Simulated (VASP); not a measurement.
# Ir (Immm) in VASP: notebook

The runs below take Ir through single point, with PBE.

Program: VASP 6.6.1. These are calculated values, not measurements. Logs are shortened: lines on timing, memory, paths and dates and some standing lists are left out, and cuts for length are marked.

## (1) The cell of the first run

It takes space group Immm (No. 71, orthorhombic). The conventional cell has a = 2.655 Å, b = 2.746 Å, c = 3.912 Å, α = 90.00°, β = 90.00°, γ = 90.00°. Ir (site symmetry mmm) has 12 Ir at 2.65 to 2.75 Å within 3.5 Å.

## (2) Single point, PBE (uniaxial strain along a: -3.0 %, then relaxed in part)

INCAR

```
PREC = Accurate
ENCUT = 520
EDIFF = 1E-7
ISMEAR = 0
SIGMA = 0.1
LREAL = F
LASPH = T
NELM = 60
ALGO = Fast
ISIF = 2
LWAVE = F
LCHARG = T
GGA = PE
LELF = T
LVHAR = T
NBANDS = 16
```

KPOINTS

```
Automatic mesh
0
Gamma
  18 18 14
```

POSCAR

```
Ir
1.0
    1.8772665207      1.8772665207      0.0000000000
   -1.9414869585      1.9414869585      0.0000000000
    0.0000000000      0.0000000000      3.9116974955
Ir
2
Direct
    0.0000000000      0.0000000000      0.0000000000
    0.5000000000      0.5000000000      0.5000000000
```

Potentials or basis: VASP PAW PBE potentials, release 64 (Ir).

The run is started by

```sh
$ cat potpaw_PBE.64/Ir/POTCAR > POTCAR
$ mpirun -np 1 vasp_std > vasp.out
```

OUTCAR:

```text
PREC = Accurate
   ENCUT = 520
   EDIFF = 1E-7
   ISMEAR = 0
   LREAL = F
   LASPH = T
   NELM = 60
   ISIF = 2
   GGA = PE

 ion  position               nearest neighbor table
   1  0.000  0.000  0.000-   2 2.73   2 2.73   2 2.73   2 2.73   2 2.73   2 2.73   2 2.73   2 2.73

   2  0.500  0.500  0.500-   1 2.73   1 2.73   1 2.73   1 2.73   1 2.73   1 2.73   1 2.73   1 2.73

  LATTYP: Found a simple orthorhombic cell.
 ALAT       =     2.6548557738
 B/A-ratio  =     1.0342095473
 C/A-ratio  =     1.4734124295

  Lattice vectors:

 A1 = (   1.8772665207,   1.8772665207,   0.0000000000)
 A2 = (  -1.9414869585,   1.9414869585,   0.0000000000)
 A3 = (   0.0000000000,   0.0000000000,   3.9116974955)

Analysis of symmetry for initial positions (statically):
=====================================================================
 Subroutine PRICEL returns following result:

  LATTYP: Found a body centered orthorhombic cell.
 ALAT       =     2.6548557738
 B/A-ratio  =     1.0342095473
 C/A-ratio  =     1.4734124295

  Lattice vectors:

 A1 = (   0.0321102189,  -1.9093767396,  -1.9558487477)
 A2 = (  -0.0321102189,   1.9093767396,  -1.9558487477)
 A3 = (   1.9093767396,  -0.0321102189,   1.9558487477)

   2 primitive cells build up your supercell.

 Routine SETGRP: Setting up the symmetry group for a
 simple orthorhombic supercell.

 Subroutine GETGRP returns: Found  8 space group operations
 (whereof  8 operations were pure point group operations)
 out of a pool of  8 trial point group operations.

The static configuration has the point symmetry D_2h.

Analysis of symmetry for dynamics (positions and initial velocities):
=====================================================================
 Subroutine PRICEL returns following result:

  LATTYP: Found a body centered orthorhombic cell.
 ALAT       =     2.6548557738
 B/A-ratio  =     1.0342095473
 C/A-ratio  =     1.4734124295

  Lattice vectors:

 A1 = (   0.0321102189,  -1.9093767396,  -1.9558487477)
 A2 = (  -0.0321102189,   1.9093767396,  -1.9558487477)
 A3 = (   1.9093767396,  -0.0321102189,   1.9558487477)

   2 primitive cells build up your supercell.

 Routine SETGRP: Setting up the symmetry group for a
 simple orthorhombic supercell.

 Subroutine GETGRP returns: Found  8 space group operations
 (whereof  8 operations were pure point group operations)
 out of a pool of  8 trial point group operations.

The dynamic configuration has the point symmetry D_2h.

 Subroutine INISYM returns: Found  8 space group operations
 (whereof  8 operations are pure point group operations),
 and found     2 'primitive' translations

----------------------------------------------------------------------------------------

                                     Primitive cell

  volume of cell :      14.2569

  direct lattice vectors                    reciprocal lattice vectors
     0.032110219 -1.909376740 -1.955848748     0.257534565 -0.257534565 -0.255643490
    -0.032110219  1.909376740 -1.955848748     0.266344706  0.266344706 -0.255643490
     1.909376740 -0.032110219  1.955848748     0.523879272  0.008810141  0.000000000

  length of vectors
     2.733513293  2.733513293  2.733513293     0.444973818  0.455228074  0.523953347

  position of ions in fractional coordinates (direct lattice)
     0.000000000  0.000000000  0.000000000

  ion indices of the primitive-cell ions
   primitive index   ion index
                 1           1

----------------------------------------------------------------------------------------

 KPOINTS: Automatic mesh

Automatic generation of k-mesh.
 Grid dimensions read from file:
 generate k-points for:   18   18   14

 Generating k-lattice:

  Cartesian coordinates                     Fractional coordinates (reciprocal lattice)
     0.014796928  0.014796928  0.000000000     0.055555556  0.000000000  0.000000000
    -0.014307476  0.014307476  0.000000000     0.000000000  0.055555556  0.000000000
     0.000000000  0.000000000  0.018260249     0.000000000  0.000000000  0.071428571

  Length of vectors
     0.020926016  0.020233826  0.018260249

  Shift w.r.t. Gamma in fractional coordinates (k-lattice)
     0.000000000  0.000000000  0.000000000

 Subroutine IBZKPT returns following result:
 ===========================================

 Found    800 irreducible k-points:

 Following reciprocal coordinates:
            Coordinates               Weight
  0.000000  0.000000  0.000000      1.000000
  0.055556  0.000000  0.000000      2.000000
  0.111111  0.000000  0.000000      2.000000
  0.166667  0.000000  0.000000      2.000000
  0.222222  0.000000  0.000000      2.000000
  0.277778  0.000000  0.000000      2.000000
[... 16 lines left out ...]
  0.111111  0.111111  0.000000      4.000000
  0.166667  0.111111  0.000000      4.000000
 [... further k-points ...]
   k-points           NKPTS =    800   k-points in BZ     NKDIM =    800   number of bands    NBANDS=     16
   number of dos      NEDOS =    301   number of ions     NIONS =      2
   total plane-waves  NPLWV =  12000
   dimension x,y,z NGX =    20 NGY =   20 NGZ =   30
   dimension x,y,z NGXF=    40 NGYF=   40 NGZF=   60
   ions per type =               2
   NGX,Y,Z   is equivalent  to a cutoff of  12.52, 12.11, 12.75 a.u.
   NGXF,Y,Z  is equivalent  to a cutoff of  25.05, 24.22, 25.50 a.u.
 SYSTEM =  unknown system
   PREC   = accura    normal or accurate (medium, high low for compatibility)
   ISTART =      0    job   : 0-new  1-cont  2-samecut
   ICHARG =      2    charge: 1-file 2-atom 10-const
   ISPIN  =      1    spin polarized calculation?
   LNONCOLLINEAR =      F non collinear calculations
   LSORBIT =      F    spin-orbit coupling
   LASPH  =      T    aspherical Exc in radial PAW
   ENCUT  =  520.0 eV  38.22 Ry    6.18 a.u.   4.94  5.11  7.27*2*pi/ulx,y,z
   NELM   =     60;   NELMIN=  2; NELMDL= -5     # of ELM steps
   EDIFF  = 0.1E-06   stopping-criterion for ELM
   LREAL  =      F    real-space projection
   EDIFFG = 0.1E-05   stopping-criterion for IOM
   NSW    =      0    number of steps for IOM
   IBRION =     -1    ionic relax: 0-MD 1-quasi-New 2-CG
   NFREE  =      0    steps in history (QN), initial steepest desc. (CG)
   ISIF   =      2    stress and relaxation
   ISYM   =      2    0-nonsym 1-usesym 2-fastsym
   POTIM  = 0.5000    time-step for ionic-motion
   TEBEG  =    0.0;   TEEND  =   0.0 temperature during run
   PSTRESS=    0.0 pullay stress
   NELECT =      18.0000    total number of electrons
   NUPDOWN=      -1.0000    fix difference up-down
   EMIN   =  10.00;   EMAX   =-10.00  energy-range for DOS
   EFERMI =   0.00;   METHOD = LEGACY
   ISMEAR =     0;   SIGMA  =   0.10  broadening in eV -4-tet -1-fermi 0-gaus
   EFERMI_NEDOS =   21; number of points for ismear=-14 and -15
   IALGO  =     68    algorithm
   IMIX   =      4    mixing-type and parameters
     AMIX     =   0.40;   BMIX     =  1.00
     AMIX_MAG =   1.60;   BMIX_MAG =  1.00
  volume/ion in A,a.u.               =      14.26        96.21
  Fermi-wavevector in a.u.,A,eV,Ry     =   1.404366  2.653868 26.834024  1.972245
  Thomas-Fermi vector in A             =   2.526935
   LORBIT       =      0    0 simple, 1 ext, 2 COOP (PROOUT), +10 PAW based schemes
   GGA     = PE    functional components
   LHFCALC =     F    Hartree Fock is set to
   AEXX    =    0.0000 exact exchange contribution
   IVDW    =     0    specifies the selected vdW correction
   LEPSILON=     F    determine dielectric tensor
   LRPA    =     F    only Hartree local field effects (RPA)
 non-spin polarized calculation
 RMM-DIIS sequential band-by-band and
 Gauss-broadening in eV      SIGMA  =   0.10
  energy-cutoff  :      520.00
  volume of cell :       28.51
 maximum number of plane-waves:       784
 NGX is ok and might be reduce to    20

 number of electron      17.9999999 magnetization

 Free energy of the ion-electron system (eV)
  ---------------------------------------------------
  ext. energy  EPLUGINS =         0.00000000
  ---------------------------------------------------
  free energy    TOTEN  =       -17.65213901 eV

  energy without entropy =      -17.64275501  energy(sigma->0) =      -17.64744701

 E-fermi :  10.2710     XC(G=0): -13.9409

 val. band max:       10.2700291044   @ k =   0.2778   0.3889   0.3571
 cond. band min:      10.2743308179   @ k =   0.1667   0.3333   0.3571
 fundamental gap:      0.0043017136
 Fermi energy:        10.2709973983

 k-point     1 :       0.0000    0.0000    0.0000
  band No.  band energies     occupation
      1      -0.7632      2.00000
      2       2.4191      2.00000
      3       3.0258      2.00000
      4       6.1848      2.00000
      5       6.2868      2.00000
      6       6.8118      2.00000
[... 8 lines left out ...]
     15      22.9042      0.00000
     16      24.6083      0.00000

 k-point     2 :       0.0556    0.0000    0.0000
  band No.  band energies     occupation
      1      -0.6661      2.00000
      2       2.5014      2.00000
      3       3.0919      2.00000
      4       6.2548      2.00000
      5       6.3243      2.00000
      6       6.7392      2.00000
[... 8 lines left out ...]
     15      22.7722      0.00000
     16      24.7816      0.00000

 k-point     3 :       0.1111    0.0000    0.0000
  band No.  band energies     occupation
      1      -0.3812      2.00000
      2       2.7199      2.00000
      3       3.3058      2.00000
      4       6.4360      2.00000
      5       6.4523      2.00000
      6       6.5371      2.00000
[... 8 lines left out ...]
     15      22.5491      0.00000
     16      25.2751      0.00000

 k-point     4 :       0.1667    0.0000    0.0000
  band No.  band energies     occupation
      1       0.0735      2.00000
      2       3.0078      2.00000
      3       3.6938      2.00000
      4       6.2468      2.00000
      5       6.6196      2.00000
      6       6.7283      2.00000
[... 8 lines left out ...]
     15      23.5965      0.00000
     16      26.0165      0.00000

 k-point     5 :       0.2222    0.0000    0.0000
  band No.  band energies     occupation
      1       0.6692      2.00000
      2       3.3255      2.00000
      3       4.2214      2.00000
      4       5.9202      2.00000
      5       6.8711      2.00000
      6       6.9710      2.00000
[... 8 lines left out ...]
     15      24.8917      0.00000
     16      26.8059      0.00000

 k-point     6 :       0.2778    0.0000    0.0000
  band No.  band energies     occupation
      1       1.3693      2.00000
      2       3.6700      2.00000
      3       4.7783      2.00000
      4       5.6074      2.00000
      5       6.8188      2.00000
      6       7.0408      2.00000
[... 8 lines left out ...]
     15      25.8255      0.00000
     16      26.3557      0.00000
[... 267 lines left out ...]
 k-point    21 :       0.0000    0.1111    0.0000
  band No.  band energies     occupation
      1      -0.4134      2.00000
      2       2.6503      2.00000
      3       3.2875      2.00000
      4       6.0963      2.00000
      5       6.3242      2.00000
      6       6.9447      2.00000
[... 8 lines left out ...]
     15      23.7225      0.00000
     16      25.1786      0.00000

 k-point    22 :       0.0556    0.1111    0.0000
  band No.  band energies     occupation
      1      -0.3178      2.00000
      2       2.7405      2.00000
      3       3.3444      2.00000
      4       6.0671      2.00000
      5       6.4004      2.00000
      6       6.9433      2.00000
[... 8 lines left out ...]
     15      23.5245      0.00000
     16      25.3506      0.00000

 k-point    23 :       0.1111    0.1111    0.0000
  band No.  band energies     occupation
      1      -0.0380      2.00000
      2       2.9814      2.00000
      3       3.5305      2.00000
      4       5.9588      2.00000
      5       6.6203      2.00000
      6       6.9738      2.00000
[... 8 lines left out ...]
     15      23.1833      0.00000
     16      25.8416      0.00000

 k-point    24 :       0.1667    0.1111    0.0000
  band No.  band energies     occupation
      1       0.4057      2.00000
      2       3.2914      2.00000
      3       3.8834      2.00000
      4       5.7534      2.00000
      5       6.9423      2.00000
      6       7.0894      2.00000
[... 8 lines left out ...]
     15      23.2484      0.00000
     16      26.5832      0.00000

 [... further k-points ...]
[... 5 lines left out ...]
  --------------------------------------------------------------------------------------
  -------------------------------------------------------------------------------------
  Total        1.8861141      1.8861141      0.1094277      1.7801474      0.0000000      0.0000000
  in kB      105.9797469    105.9797469      6.1486839    100.0255310      0.0000000      0.0000000
  external PRESSURE =      72.7027259 kB  Pullay stress =       0.0000000 kB

 VOLUME and BASIS-vectors are now :
 -----------------------------------------------------------------------------
  energy-cutoff  :      520.00
  volume of cell :       28.51
      direct lattice vectors                 reciprocal lattice vectors
     1.877266521  1.877266521  0.000000000     0.266344706  0.266344706  0.000000000
    -1.941486959  1.941486959  0.000000000    -0.257534565  0.257534565  0.000000000
     0.000000000  0.000000000  3.911697495     0.000000000  0.000000000  0.255643490

 POSITION                                       TOTAL-FORCE (eV/Angst)
 -----------------------------------------------------------------------------------
      0.00000      0.00000      0.00000         0.000000      0.000000      0.000000
     -0.03211      1.90938      1.95585        -0.000000     -0.000000     -0.000000
 -----------------------------------------------------------------------------------
    total drift:                               -0.000000      0.000000      0.000000

  FREE ENERGIE OF THE ION-ELECTRON SYSTEM (eV)
  ---------------------------------------------------
  free  energy   TOTEN  =       -17.6521390132 eV

  energy  without entropy=      -17.6427550094  energy(sigma->0) =      -17.64744701
```

Wall time 3.4 min (1 thread of Intel Xeon Platinum 8488C (Sapphire Rapids), shared host); peak memory 0.39 GiB.

What came out:

```
Free energy            : -17.6521 eV
Pressure               : 7.3 GPa
Band gap on the k mesh : zero (bands 9 and 10 overlap by 3.42 eV)
```

Caveat: the cell differs from its parent crystal (uniaxial strain along a: -3.0 %, then relaxed in part); the stress differs along the axes, from 1 to 11 GPa; spin-orbit coupling is left out, which moves the levels of the heavy elements.

## (3) Single point, PBE (uniaxial strain along a: -3.0 %)

INCAR

```
  ALGO = Fast
  EDIFF = 1E-7
  ENCUT = 520
  GGA = PE
  ISIF = 2
  ISMEAR = 0
  LASPH = True
  LCHARG = True
  LELF = True
  LREAL = False
  LVHAR = True
  LWAVE = False
  NBANDS = 16
  NELM = 100
  PREC = Accurate
  SIGMA = 0.1
```

KPOINTS

```
k-points
0
Gamma
  18 18 14
```

POSCAR

```
Ir
1.0
    1.8772665207      1.8772665207      0.0000000000
   -1.9498412573      1.9498412573      0.0000000000
    0.0000000000      0.0000000000      3.8996825147
Ir
2
Direct
    0.0000000000      0.0000000000      0.0000000000
    0.5000000000      0.5000000000      0.5000000000
```

Potentials or basis: VASP PAW PBE potentials, release 64 (Ir).

The run is started by

```sh
$ cat potpaw_PBE.64/Ir/POTCAR > POTCAR
$ mpirun -np 1 vasp_std > vasp.out
```

Run time: 4 min. Hardware: 1 thread of Intel Xeon Platinum 8488C (Sapphire Rapids), shared host; peak memory 0.4 GiB.

The run converged. Its results:

```
Free energy            : -17.6513 eV
Pressure               : 6.9 GPa
Band gap on the k mesh : zero (bands 9 and 10 overlap by 3.38 eV)
```

Stress tensor (GPa, compression positive):
```
 9.60 11.02  0.00
11.02  9.60  0.00
 0.00  0.00  1.42
```

Levels at points of the mesh, in eV from the Fermi level:
```tsv
k point	band 6	band 7	band 8	band 9	band 10	band 11	band 12	band 13
(0.00, 0.00, 0.00)	-3.44	-1.32	-1.00	0.88	1.44	1.44	1.45	10.05
(0.50, 0.00, 0.00)	-4.33	-2.67	-2.67	-1.41	-1.41	3.42	3.42	11.53
(0.00, 0.50, 0.00)	-4.64	-2.04	-2.04	-1.13	-1.13	2.53	2.53	11.13
(0.50, 0.50, 0.00)	0.79	1.32	1.32	1.63	1.63	1.85	1.85	10.60
(0.00, 0.00, 0.50)	-3.13	-1.98	-1.98	-1.56	-1.56	-0.12	-0.12	17.46
(0.50, 0.00, 0.50)	-3.85	-0.53	-0.53	0.71	0.71	1.14	1.14	7.51
(0.00, 0.50, 0.50)	-3.50	-0.92	-0.92	0.74	0.74	0.93	0.93	6.89
(0.50, 0.50, 0.50)	-4.64	-1.81	-1.81	1.57	1.57	8.43	8.43	8.93
```

Caveat: the cell differs from its parent crystal (uniaxial strain along a: -3.0 %); the stress differs along the axes, from 1 to 10 GPa; spin-orbit coupling is left out, which moves the levels of the heavy elements.
